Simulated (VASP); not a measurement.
# ZrTeSe in VASP: single point with PBE

Aim: the single point of ZrTeSe with PBE.

All numbers are computed with VASP 6.6.1; they aren't measurements. Logs are shortened: lines on timing, memory, paths and dates and some standing lists are left out, and cuts for length are marked.

## 1. The cell of the first run

The cell holds a slab with vacuum, 3 atoms: a = 3.922 Å, b = 3.922 Å, c = 31.086 Å, α = 90.00°, β = 90.00°, γ = 120.00°.

## 2. Single point, PBE

The input, INCAR:

```
SYSTEM = ZrTeSe
ALGO = Normal ; DIPOL = 0.5 0.5 0.290
EDIFF = 1E-6 ; ENCUT = 400
GGA = PE ; GGA_COMPAT = .FALSE.
IDIPOL = 3 ; ISIF = 2
ISMEAR = -1 ; LASPH = .TRUE.
LCHARG = .FALSE. ; LDIPOL = .TRUE.
LREAL = .FALSE. ; LWAVE = .FALSE.
NBANDS = 19 ; NELM = 120
NELMDL = -8 ; PREC = Accurate
SIGMA = 0.02
```

The input, KPOINTS:

```
k-points
0
G
  6 6 1
  0 0 0
```

The input, POSCAR:

```
ZrTeSe
1.0
    3.9220401623      0.0000000000      0.0000000000
   -1.9610200811      3.3965864153      0.0000000000
    0.0000000000      0.0000000000     31.0863133048
Zr Se Te
1 1 1
Direct
    0.0000000000      0.0000000000      0.2937718233
    0.3333333333      0.6666666667      0.3404670548
    0.6666666667      0.3333333333      0.2343105616
```

Potentials or basis: VASP PAW PBE potentials, release 64 (Zr_sv, Se, Te).

Command:

```bash
> cat potpaw_PBE.64/Zr_sv/POTCAR potpaw_PBE.64/Se/POTCAR potpaw_PBE.64/Te/POTCAR > POTCAR
> mpirun -np 1 vasp_std > vasp.out
```

OUTCAR:

```text
SYSTEM = ZrTeSe
   EDIFF = 1E-6
   ENCUT = 400
   GGA = PE
   ISIF = 2
   ISMEAR = -1
   LASPH = .TRUE.
   LREAL = .FALSE.
   NELM = 120
   NELMDL = -8
   PREC = Accurate

 ion  position               nearest neighbor table
   1  0.000  0.000  0.294-   2 2.69   2 2.69   2 2.69   3 2.92   3 2.92   3 2.92
   2  0.333  0.667  0.340-   1 2.69   1 2.69   1 2.69
   3  0.667  0.333  0.234-   1 2.92   1 2.92   1 2.92

  LATTYP: Found a hexagonal cell.
 ALAT       =     3.9220401623
 C/A-ratio  =     7.9260568527

  Lattice vectors:

 A1 = (   3.9220401623,   0.0000000000,   0.0000000000)
 A2 = (  -1.9610200811,   3.3965864153,   0.0000000000)
 A3 = (   0.0000000000,   0.0000000000,  31.0863133048)

Analysis of symmetry for initial positions (statically):
=====================================================================
 Subroutine PRICEL returns:
 Original cell was already a primitive cell.

 Routine SETGRP: Setting up the symmetry group for a
 hexagonal supercell.

 Subroutine GETGRP returns: Found  6 space group operations
 (whereof  6 operations were pure point group operations)
 out of a pool of 24 trial point group operations.

The static configuration has the point symmetry C_3v.

Analysis of symmetry for dynamics (positions and initial velocities):
=====================================================================
 Subroutine PRICEL returns:
 Original cell was already a primitive cell.

 Routine SETGRP: Setting up the symmetry group for a
 hexagonal supercell.

 Subroutine GETGRP returns: Found  6 space group operations
 (whereof  6 operations were pure point group operations)
 out of a pool of 24 trial point group operations.

The dynamic configuration has the point symmetry C_3v.

 Subroutine INISYM returns: Found  6 space group operations
 (whereof  6 operations are pure point group operations),
 and found     1 'primitive' translations

----------------------------------------------------------------------------------------

                                     Primitive cell

  volume of cell :     414.1178

  direct lattice vectors                    reciprocal lattice vectors
     3.922040162  0.000000000  0.000000000     0.254969342  0.147206618  0.000000000
    -1.961020081  3.396586415  0.000000000     0.000000000  0.294413237  0.000000000
     0.000000000  0.000000000 31.086313305     0.000000000  0.000000000  0.032168498

  length of vectors
[... 71 lines left out ...]
   NFREE  =      0    steps in history (QN), initial steepest desc. (CG)
   ISIF   =      2    stress and relaxation
   ISYM   =      2    0-nonsym 1-usesym 2-fastsym
   POTIM  = 0.5000    time-step for ionic-motion
   TEBEG  =    0.0;   TEEND  =   0.0 temperature during run
   PSTRESS=    0.0 pullay stress
   NELECT =      24.0000    total number of electrons
   NUPDOWN=      -1.0000    fix difference up-down
   EMIN   =  10.00;   EMAX   =-10.00  energy-range for DOS
   EFERMI =   0.00;   METHOD = LEGACY
   ISMEAR =    -1;   SIGMA  =   0.02  broadening in eV -4-tet -1-fermi 0-gaus
   EFERMI_NEDOS =   21; number of points for ismear=-14 and -15
   IALGO  =     38    algorithm
   IMIX   =      4    mixing-type and parameters
     AMIX     =   0.40;   BMIX     =  1.00
     AMIX_MAG =   1.60;   BMIX_MAG =  1.00
  volume/ion in A,a.u.               =     138.04       931.54
  Fermi-wavevector in a.u.,A,eV,Ry     =   0.633535  1.197208  5.460924  0.401367
  Thomas-Fermi vector in A             =   1.697224
   LORBIT       =      0    0 simple, 1 ext, 2 COOP (PROOUT), +10 PAW based schemes
   GGA     = PE    functional components
   LHFCALC =     F    Hartree Fock is set to
   AEXX    =    0.0000 exact exchange contribution
   IVDW    =     0    specifies the selected vdW correction
   LEPSILON=     F    determine dielectric tensor
   LRPA    =     F    only Hartree local field effects (RPA)
 non-spin polarized calculation
  energy-cutoff  :      400.00
  volume of cell :      414.12
 maximum number of plane-waves:      7585
 NGX is ok and might be reduce to    28
   NGX = 13   NGY = 13   NGZ =101

 dipolmoment           0.000000      0.000000     -0.004576 electrons x Angstroem

 number of electron      24.0000000 magnetization

 dipolmoment           0.000000      0.000000      0.000558 electrons x Angstroem

 Free energy of the ion-electron system (eV)
  ---------------------------------------------------
  ext. energy  EPLUGINS =         0.00000000
  ---------------------------------------------------
  free energy    TOTEN  =       -18.49279548 eV

  energy without entropy =      -18.48904602  energy(sigma->0) =      -18.49092075

 E-fermi :  -2.6900     XC(G=0):  -2.2954

 val. band max:       -3.4474079945   @ k =   0.1667  -0.0000   0.0000
 cond. band min:      -2.6863242355   @ k =   0.5000  -0.0000   0.0000
 fundamental gap:      0.7610837590
 Fermi energy:        -2.6899945989

 k-point     1 :       0.0000    0.0000    0.0000
  band No.  band energies     occupation
      1     -52.6266      2.00000
      2     -30.6458      2.00000
      3     -30.5911      2.00000
      4     -30.5911      2.00000
      5     -15.9232      2.00000
      6     -13.9091      2.00000
[... 131 lines left out ...]
      6     -13.0186      2.00000
[... 11 lines left out ...]
     18       3.0292      0.00000
     19       3.9963      0.00000

------------------------ aborting loop because EDIFF is reached ----------------------------------------

 vacuum level on the upper side and lower side of the slab       (xc-potential included)        -0.002        -0.010

  FORCE on cell =-STRESS in cart. coord.  units (eV):
  Direction    XX          YY          ZZ          XY          YZ          ZX
  --------------------------------------------------------------------------------------
  -------------------------------------------------------------------------------------
  Total       -0.2052913     -0.2052913      0.6642144     -0.0000000     -0.0000000      0.0000000
  in kB       -0.7942498     -0.7942498      2.5697739     -0.0000000     -0.0000000      0.0000000
  external PRESSURE =       0.3270914 kB  Pullay stress =       0.0000000 kB

 VOLUME and BASIS-vectors are now :
 -----------------------------------------------------------------------------
  energy-cutoff  :      400.00
  volume of cell :      414.12
      direct lattice vectors                 reciprocal lattice vectors
     3.922040162  0.000000000  0.000000000     0.254969342  0.147206618  0.000000000
    -1.961020081  3.396586415  0.000000000     0.000000000  0.294413237  0.000000000
     0.000000000  0.000000000 31.086313305     0.000000000  0.000000000  0.032168498

 POSITION                                       TOTAL-FORCE (eV/Angst)
 -----------------------------------------------------------------------------------
      0.00000      0.00000      9.13228        -0.000000     -0.000000      0.109369
     -0.00000      2.26439     10.58387        -0.000000      0.000000      0.152765
      1.96102      1.13220      7.28385         0.000000     -0.000000     -0.262134
 -----------------------------------------------------------------------------------
    total drift:                               -0.000000      0.000000     -0.000245

  FREE ENERGIE OF THE ION-ELECTRON SYSTEM (eV)
  ---------------------------------------------------
  free  energy   TOTEN  =       -18.4927954811 eV

  energy  without entropy=      -18.4890460214  energy(sigma->0) =      -18.49092075

 vacuum level on the upper side and lower side of the slab         2.160         2.152
```

stdout:

```text
POSCAR found type information on POSCAR ZrSeTe
 POSCAR found :  3 types and       3 ions
 scaLAPACK will be used
 LDA part: xc-table for (Slater+PW92), standard interpolation
 POSCAR, INCAR and KPOINTS ok, starting setup
 FFT: planning ... GRIDC
 FFT: planning ... GRID_SOFT
 FFT: planning ... GRID
 WAVECAR not read
 entering main loop
```

Wall time 1.8 min (1 thread of Intel Xeon 8481C, shared host); peak memory 0.43 GiB.

Results:

| Item | Value |
| --- | --- |
| Free energy | -18.4928 eV |
| Largest force | 0.262 eV/Å |
| Band gap on the k mesh | zero (bands 12 and 13 overlap by 0.01 eV) |

Forces in eV/Å, atoms in the order of the input:
```
Zr   0.000  0.000  0.109
Se   0.000  0.000  0.153
Te   0.000  0.000 -0.262
```

Levels at points of the mesh, in eV from the Fermi level:
| k point | band 9 | band 10 | band 11 | band 12 | band 13 | band 14 | band 15 | band 16 |
| --- | --- | --- | --- | --- | --- | --- | --- | --- |
| (0.00, 0.00, 0.00) | -3.00 | -1.61 | 0.02 | 0.02 | 0.51 | 0.51 | 1.12 | 3.66 |
| (0.50, 0.00, 0.00) | -2.93 | -2.89 | -1.90 | -1.22 | 0.00 | 1.82 | 2.10 | 3.91 |

Caveat: spin-orbit coupling is left out, which moves the levels of the heavy elements.

The gap in the log of VASP goes by the Fermi energy; the results here count the filled bands.